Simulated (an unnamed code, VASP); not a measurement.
## One calculation of C, two programs

INCAR

```
PREC = Accurate ; ENCUT = 520
EDIFF = 1E-6 ; ISMEAR = 0
SIGMA = 0.05 ; LREAL = F
LASPH = T ; NELM = 100
ALGO = Normal ; ISIF = 2
LWAVE = F ; LCHARG = F
GGA = CA ; NBANDS = 11
```

KPOINTS

```
regular mesh
0
Gamma
  12 12 12
```

The input POSCAR:

```
C
1.0
    1.2280263465      0.7090013417      3.3470108394
   -1.2280263465      0.7090013417      3.3470108394
    0.0000000000     -1.4180026834      3.3470108394
C
2
Direct
    0.0958812413      0.1822523664      0.2138663923
    0.8360000000      0.8360000000      0.8360000000
```

Input for the unnamed code:

```yaml
crystal:
  lattice:
    - [1.2280263465, 0.7090013417, 3.3470108394]
    - [-1.2280263465, 0.7090013417, 3.3470108394]
    - [0.0, -1.4180026834, 3.3470108394]
  atoms:
    - { symbol: C, position: [0.0958812413, 0.1822523664, 0.2138663923] }
    - { symbol: C, position: [0.836, 0.836, 0.836] }
basis:
  ecutwfc: 420
kpoints:
  mp_grid: { grid: [12, 12, 12] }
hamiltonian:
  xc: lda
scf:
  occupations: { method: gaussian, width: 0.05 }
output:
  forces: true
  stress: true
  eigenvalues: true
```

Alike in both runs: task single point; functional LDA; k mesh 12 × 12 × 12; occupations gaussian, width 0.05 eV; no spin polarisation.

|  | VASP | unnamed code |
| --- | --- | --- |
| version | VASP 6.6.1 | unnamed code |
| potentials or method | VASP PAW LDA potentials, release 64 (C) | scalar-relativistic, plane waves, PAW |
| plane-wave cutoff (eV) | 520 | 420 |
| valence electrons in the cell | 8 | 8 |

VASP gave:

* gap on the k mesh at the Fermi level (eV): 0.09
* least direct gap on the mesh (eV): 0.09
* pressure (GPa): 5.8
* traceless stress, the component that is largest in VASP (GPa): 16.13
* rms of the force components (eV/Å): 4.153

Question: Which values does the unnamed code return?

Answer: gap on the k mesh at the Fermi level (eV): 0.09; least direct gap on the mesh (eV): 0.09; pressure (GPa): 5.2; traceless stress, the component that is largest in VASP (GPa): 15.70; rms of the force components (eV/Å): 4.161.

LDA's correlation is that of Perdew and Zunger in VASP and of Perdew and Wang (1992) in the unnamed code. Atom by atom the forces differ by 0.008 eV/Å (rms over components).

Run times:

- unnamed code: 20 s of wall time on 1 thread of an Intel Xeon at 2.5 GHz (Skylake/Cascade Lake), started by `dft run input.yaml --threads 1 --pin off --max-ram 2560MiB --backend cpu --events-out ev --progress --plain --runs-dir out`.

Each run was timed once on a shared host, so it is rough. A time includes anything else that the run computed. The unnamed code was a development build. These times show the scale of the cost.
